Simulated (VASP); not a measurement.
# Ta (C2/m) in VASP: single point with r2SCAN

Aim: the single point of Ta with r2SCAN.

All numbers are computed with VASP 6.6.1; they aren't measurements. Logs are shortened: lines on timing, memory, paths and dates and some standing lists are left out, and cuts for length are marked.

### 1 The cell of the first run

Symmetry: C2/m, No. 12, monoclinic system. The conventional cell has a = 3.305 Å, b = 4.673 Å, c = 9.399 Å, α = 90.00°, β = 96.05°, γ = 90.00°. Within 3.6 Å of Ta (site symmetry m) lie 14 Ta at 2.43 to 3.53 Å. Within 3.8 Å of Ta (site symmetry m) lie 14 Ta at 2.86 to 3.30 Å.

### 2 Single point, r2SCAN (the part above a cut slid along it)

Contents of POSCAR:

```
Ta
1.0
   -1.6522866625      1.6522866625     -1.6522866625
   -1.6522866625     -1.6522866625      1.6522866625
   -0.9913719975      6.6091466498      6.6091466498
Ta
4
Direct
   -0.2625000000     -0.2625000000      0.8750000000
    0.4625000000      0.4625000000      0.1250000000
   -0.1125000000     -0.1125000000      0.3750000000
    0.3125000000      0.3125000000      0.6250000000
```

Contents of INCAR.step1:

```
SYSTEM = Ta
ALGO     = Normal         ! electronic algorithm
EDIFF    = 1E-4           ! SCF threshold, eV
ENCUT    = 520            ! plane-wave cutoff, eV
GGA      = PE             ! functional
ISMEAR   = 0              ! smearing method
KPAR     = 4            
LASPH    = .True.         ! aspherical terms in the spheres
LCHARG   = .False.        ! write CHGCAR
LREAL    = .False.        ! projectors in reciprocal space
LWAVE    = .True.         ! write WAVECAR
NBANDS   = 30             ! bands
NELM     = 100            ! most SCF steps
PREC     = Accurate       ! precision mode
SIGMA    = 0.15           ! smearing width, eV
```

Contents of INCAR.step2:

```
SYSTEM = Ta
ALGO     = Normal         ! electronic algorithm
EDIFF    = 1E-7           ! SCF threshold, eV
ENCUT    = 520            ! plane-wave cutoff, eV
ISIF     = 2              ! what is computed and relaxed
ISMEAR   = 0              ! smearing method
ISTART   = 1            
KPAR     = 4            
LASPH    = .True.         ! aspherical terms in the spheres
LCHARG   = .False.        ! write CHGCAR
LMIXTAU  = .True.       
LREAL    = .False.        ! projectors in reciprocal space
LWAVE    = .False.        ! write WAVECAR
METAGGA  = R2SCAN         ! meta-GGA
NBANDS   = 30             ! bands
NELM     = 100            ! most SCF steps
PREC     = Accurate       ! precision mode
SIGMA    = 0.15           ! smearing width, eV
```

Contents of KPOINTS:

```
k-points
0
Gamma
  22 22 7
  0 0 0
```

Potentials or basis: VASP PAW PBE potentials, release 64 (Ta_pv).

Started as:

```console
> cat potpaw_PBE.64/Ta_pv/POTCAR > POTCAR
> cp INCAR.step1 INCAR
> mpirun -np 4 vasp_std > vasp.out
> cp INCAR.step2 INCAR
> mpirun -np 4 vasp_std > vasp.out
```

OUTCAR:

```text
SYSTEM = Ta
   EDIFF = 1E-7
   ENCUT = 520
   ISIF = 2
   ISMEAR = 0
   ISTART = 1
   LASPH = .True.
   LREAL = .False.
   METAGGA = R2SCAN
   NELM = 100
   PREC = Accurate

 ion  position               nearest neighbor table
   1  0.737  0.737  0.875-   2 2.43   4 2.86   4 2.86   4 3.30   4 3.30   2 3.45   2 3.45   2 3.53

   2  0.462  0.462  0.125-   1 2.43   3 2.86   3 2.86   3 3.30   3 3.30   1 3.45   1 3.45   1 3.53

   3  0.888  0.888  0.375-   2 2.86   4 2.86   4 2.86   2 2.86   2 3.30   4 3.30   4 3.30   2 3.30

   4  0.312  0.312  0.625-   1 2.86   3 2.86   3 2.86   1 2.86   3 3.30   1 3.30   1 3.30   3 3.30

  LATTYP: Found a base centered monoclinic cell.
 ALAT       =     3.3045733250
 B/A-ratio  =     1.4142135624
 C/A-ratio  =     2.8442925306
 COS(beta)  =    -0.1054743831

  Lattice vectors:

 A1 = (   1.6522866625,  -1.6522866625,   1.6522866625)
 A2 = (   1.6522866625,   1.6522866625,  -1.6522866625)
 A3 = (  -0.9913719975,   6.6091466498,   6.6091466498)

Analysis of symmetry for initial positions (statically):
=====================================================================
 Subroutine PRICEL returns:
 Original cell was already a primitive cell.

 Routine SETGRP: Setting up the symmetry group for a
 base centered monoclinic supercell.

 Subroutine GETGRP returns: Found  4 space group operations
 (whereof  2 operations were pure point group operations)
 out of a pool of  4 trial point group operations.

The static configuration has the point symmetry C_1h.
 The point group associated with its full space group is C_2h.

Analysis of symmetry for dynamics (positions and initial velocities):
=====================================================================
 Subroutine PRICEL returns:
 Original cell was already a primitive cell.

 Routine SETGRP: Setting up the symmetry group for a
 base centered monoclinic supercell.

 Subroutine GETGRP returns: Found  4 space group operations
 (whereof  2 operations were pure point group operations)
 out of a pool of  4 trial point group operations.

The dynamic configuration has the point symmetry C_1h.
 The point group associated with its full space group is C_2h.

 Subroutine INISYM returns: Found  4 space group operations
 (whereof  2 operations are pure point group operations),
 and found     1 'primitive' translations

----------------------------------------------------------------------------------------

                                     Primitive cell

  volume of cell :      72.1732

  direct lattice vectors                    reciprocal lattice vectors
    -1.652286662  1.652286662 -1.652286662    -0.302610928  0.128609644 -0.174001284
    -1.652286662 -1.652286662  1.652286662    -0.302610928 -0.174001284  0.128609644
    -0.991371998  6.609146650  6.609146650     0.000000000  0.075652732  0.075652732

  length of vectors
     2.861844448  2.861844448  9.399173225     0.372008415  0.372008415  0.106989120

  position of ions in fractional coordinates (direct lattice)
     0.737500000  0.737500000  0.875000000
     0.462500000  0.462500000  0.125000000
     0.887500000  0.887500000  0.375000000
     0.312500000  0.312500000  0.625000000

  ion indices of the primitive-cell ions
   primitive index   ion index
                 1           1
                 2           2
                 3           3
                 4           4

----------------------------------------------------------------------------------------

 KPOINTS: k-points

Automatic generation of k-mesh.
 Grid dimensions read from file:
 generate k-points for:   22   22    7

 Generating k-lattice:

  Cartesian coordinates                     Fractional coordinates (reciprocal lattice)
    -0.013755042  0.005845893 -0.007909149     0.045454545  0.000000000  0.000000000
    -0.013755042 -0.007909149  0.005845893     0.000000000  0.045454545  0.000000000
     0.000000000  0.010807533  0.010807533     0.000000000  0.000000000  0.142857143

  Length of vectors
     0.016909473  0.016909473  0.015284160

  Shift w.r.t. Gamma in fractional coordinates (k-lattice)
     0.000000000  0.000000000  0.000000000

 Subroutine IBZKPT returns following result:
 ===========================================

 Found    892 irreducible k-points:

 Following reciprocal coordinates:
            Coordinates               Weight
  0.000000  0.000000  0.000000      1.000000
  0.045455 -0.000000 -0.000000      4.000000
  0.090909 -0.000000 -0.000000      4.000000
  0.136364  0.000000  0.000000      4.000000
  0.181818  0.000000  0.000000      4.000000
  0.227273 -0.000000 -0.000000      4.000000
[... 16 lines left out ...]
  0.500000  0.045455 -0.000000      4.000000
 -0.454545  0.045455  0.000000      4.000000
 [... further k-points ...]
   k-points           NKPTS =    892   k-points in BZ     NKDIM =    892   number of bands    NBANDS=     30
   number of dos      NEDOS =    301   number of ions     NIONS =      4
   total plane-waves  NPLWV =  40320
   dimension x,y,z NGX =    24 NGY =   24 NGZ =   70
   dimension x,y,z NGXF=    48 NGYF=   48 NGZF=  140
   ions per type =               4
   NGX,Y,Z   is equivalent  to a cutoff of  13.94, 13.94, 12.38 a.u.
   NGXF,Y,Z  is equivalent  to a cutoff of  27.88, 27.88, 24.76 a.u.
 SYSTEM =  Ta
   PREC   = accura    normal or accurate (medium, high low for compatibility)
   ISTART =      1    job   : 0-new  1-cont  2-samecut
   ICHARG =      0    charge: 1-file 2-atom 10-const
   ISPIN  =      1    spin polarized calculation?
   LNONCOLLINEAR =      F non collinear calculations
   LSORBIT =      F    spin-orbit coupling
   LASPH  =      T    aspherical Exc in radial PAW
   ENCUT  =  520.0 eV  38.22 Ry    6.18 a.u.   5.32  5.32 17.48*2*pi/ulx,y,z
   NELM   =    100;   NELMIN=  2; NELMDL=  0     # of ELM steps
   EDIFF  = 0.1E-06   stopping-criterion for ELM
   LREAL  =      F    real-space projection
   EDIFFG = 0.1E-05   stopping-criterion for IOM
   NSW    =      0    number of steps for IOM
   IBRION =     -1    ionic relax: 0-MD 1-quasi-New 2-CG
   NFREE  =      0    steps in history (QN), initial steepest desc. (CG)
   ISIF   =      2    stress and relaxation
   ISYM   =      2    0-nonsym 1-usesym 2-fastsym
   POTIM  = 0.5000    time-step for ionic-motion
   TEBEG  =    0.0;   TEEND  =   0.0 temperature during run
   PSTRESS=    0.0 pullay stress
   NELECT =      44.0000    total number of electrons
   NUPDOWN=      -1.0000    fix difference up-down
   EMIN   =  10.00;   EMAX   =-10.00  energy-range for DOS
   EFERMI =   0.00;   METHOD = LEGACY
   ISMEAR =     0;   SIGMA  =   0.15  broadening in eV -4-tet -1-fermi 0-gaus
   EFERMI_NEDOS =   21; number of points for ismear=-14 and -15
   IALGO  =     38    algorithm
   IMIX   =      4    mixing-type and parameters
     AMIX     =   0.40;   BMIX     =  1.00
     AMIX_MAG =   1.60;   BMIX_MAG =  1.00
  volume/ion in A,a.u.               =      18.04       121.76
  Fermi-wavevector in a.u.,A,eV,Ry     =   1.388141  2.623207 26.217558  1.926936
  Thomas-Fermi vector in A             =   2.512296
   LORBIT       =      0    0 simple, 1 ext, 2 COOP (PROOUT), +10 PAW based schemes
   METAGGA = R2SCAN    functional components
   LHFCALC =     F    Hartree Fock is set to
   AEXX    =    0.0000 exact exchange contribution
   IVDW    =     0    specifies the selected vdW correction
   LEPSILON=     F    determine dielectric tensor
   LRPA    =     F    only Hartree local field effects (RPA)
 non-spin polarized calculation
 Gauss-broadening in eV      SIGMA  =   0.15
  energy-cutoff  :      520.00
  volume of cell :       72.17
 maximum number of plane-waves:      1970
 NGX is ok and might be reduce to    24

 number of electron      44.0000007 magnetization

 Free energy of the ion-electron system (eV)
  ---------------------------------------------------
  ext. energy  EPLUGINS =         0.00000000
  ---------------------------------------------------
  free energy    TOTEN  =      -193.47223592 eV

  energy without entropy =     -193.42646983  energy(sigma->0) =     -193.44935287

 E-fermi :   5.3982     XC(G=0): -13.7339

 val. band max:        5.3971597091   @ k =  -0.2727   0.4091   0.2857
 cond. band min:       5.3989533230   @ k =  -0.3636   0.2273   0.1429
 fundamental gap:      0.0017936138
 Fermi energy:         5.3981807547

 k-point     1 :       0.0000    0.0000    0.0000
  band No.  band energies     occupation
      1     -30.6034      2.00000
      2     -29.7642      2.00000
      3     -29.4737      2.00000
      4     -29.2854      2.00000
      5     -29.1992      2.00000
      6     -29.0008      2.00000
[... 22 lines left out ...]
     29       9.1029      0.00000
     30       9.1128      0.00000

 k-point     2 :       0.0455   -0.0000   -0.0000
  band No.  band energies     occupation
      1     -30.5986      2.00000
      2     -29.7672      2.00000
      3     -29.4803      2.00000
      4     -29.2915      2.00000
      5     -29.2002      2.00000
      6     -29.0124      2.00000
[... 22 lines left out ...]
     29       9.0291      0.00000
     30       9.1716      0.00000

 k-point     3 :       0.0909   -0.0000   -0.0000
  band No.  band energies     occupation
      1     -30.5848      2.00000
      2     -29.7763      2.00000
      3     -29.5014      2.00000
      4     -29.3123      2.00000
      5     -29.2049      2.00000
      6     -29.0577      2.00000
[... 22 lines left out ...]
     29       8.9482      0.00000
     30       9.2302      0.00000

 k-point     4 :       0.1364    0.0000    0.0000
  band No.  band energies     occupation
      1     -30.5636      2.00000
      2     -29.7912      2.00000
      3     -29.5406      2.00000
      4     -29.3544      2.00000
      5     -29.2189      2.00000
      6     -29.1416      2.00000
[... 616 lines left out ...]
     29      10.4710      0.00000
     30      10.5965      0.00000

 k-point    23 :       0.5000    0.0455   -0.0000
  band No.  band energies     occupation
      1     -30.4835      2.00000
      2     -30.1329      2.00000
      3     -29.9724      2.00000
      4     -29.9408      2.00000
      5     -29.7984      2.00000
      6     -29.3929      2.00000
[... 22 lines left out ...]
     29      10.2528      0.00000
     30      10.6404      0.00000

 k-point    24 :      -0.4545    0.0455    0.0000
  band No.  band energies     occupation
      1     -30.4778      2.00000
      2     -30.1122      2.00000
      3     -29.9649      2.00000
      4     -29.9187      2.00000
      5     -29.7885      2.00000
      6     -29.4089      2.00000
[... 22 lines left out ...]
     29      10.0745      0.00000
     30      10.6102      0.00000

 [... further k-points ...]

------------------------ aborting loop because EDIFF is reached ----------------------------------------

  FORCE on cell =-STRESS in cart. coord.  units (eV):
  Direction    XX          YY          ZZ          XY          YZ          ZX
  --------------------------------------------------------------------------------------
  -------------------------------------------------------------------------------------
  Total       -0.2856765      2.4155701      2.4155701      1.7297166      1.3200472      1.7297183
  in kB       -6.3417476     53.6233643     53.6233643     38.3980667     29.3037944     38.3981039
  external PRESSURE =      33.6349936 kB  Pullay stress =       0.0000000 kB

 VOLUME and BASIS-vectors are now :
 -----------------------------------------------------------------------------
  energy-cutoff  :      520.00
  volume of cell :       72.17
      direct lattice vectors                 reciprocal lattice vectors
    -1.652286662  1.652286662 -1.652286662    -0.302610928  0.128609644 -0.174001284
    -1.652286662 -1.652286662  1.652286662    -0.302610928 -0.174001284  0.128609644
    -0.991371998  6.609146650  6.609146650     0.000000000  0.075652732  0.075652732

 POSITION                                       TOTAL-FORCE (eV/Angst)
 -----------------------------------------------------------------------------------
     -3.30457      5.78300      5.78300        -1.790659     -1.642758     -1.642758
     -1.65229      0.82614      0.82614         1.790659      1.642758      1.642758
     -3.30457      2.47843      2.47843        -0.403018     -0.098030     -0.098030
     -1.65229      4.13072      4.13072         0.403018      0.098030      0.098030
 -----------------------------------------------------------------------------------
    total drift:                               -0.000008     -0.000001     -0.000001

  FREE ENERGIE OF THE ION-ELECTRON SYSTEM (eV)
  ---------------------------------------------------
  free  energy   TOTEN  =      -193.4722359151 eV

  energy  without entropy=     -193.4264698337  energy(sigma->0) =     -193.44935287
```

Wall time 14 min (4 MPI ranks of Intel Xeon 6975P-C (Granite Rapids), shared host); peak memory 1.3 GiB.

Results:

```yaml
Free_energy: -193.4722 eV
Pressure: 3.4 GPa
Largest_force: 2.933 eV/Å
Band_gap_on_the_k_mesh: zero (bands 22 and 23 overlap by 1.32 eV)
```

Forces on the atoms (eV/Å):
```
Ta  -1.791 -1.643 -1.643
Ta   1.791  1.643  1.643
Ta  -0.403 -0.098 -0.098
Ta   0.403  0.098  0.098
```

Levels at points of the mesh, in eV from the Fermi level:
| k point | band 19 | band 20 | band 21 | band 22 | band 23 | band 24 | band 25 | band 26 |
| --- | --- | --- | --- | --- | --- | --- | --- | --- |
| (0.00, 0.00, 0.00) | -1.14 | -0.23 | 0.15 | 0.35 | 0.36 | 1.39 | 1.44 | 2.50 |
| (0.50, 0.00, 0.00) | -1.49 | -1.00 | -0.73 | -0.36 | 0.98 | 2.31 | 2.64 | 3.90 |
| (0.50, 0.50, 0.00) | -1.98 | -1.19 | -0.21 | 0.49 | 1.40 | 2.52 | 2.72 | 4.21 |

Caveat: the cell differs from its parent crystal (the part above a cut slid along it); the stress differs along the axes, from -1 to 5 GPa; the PAW data sets were made with another functional, which shifts forces and pressure a little; spin-orbit coupling is left out, which moves the levels of the heavy elements.
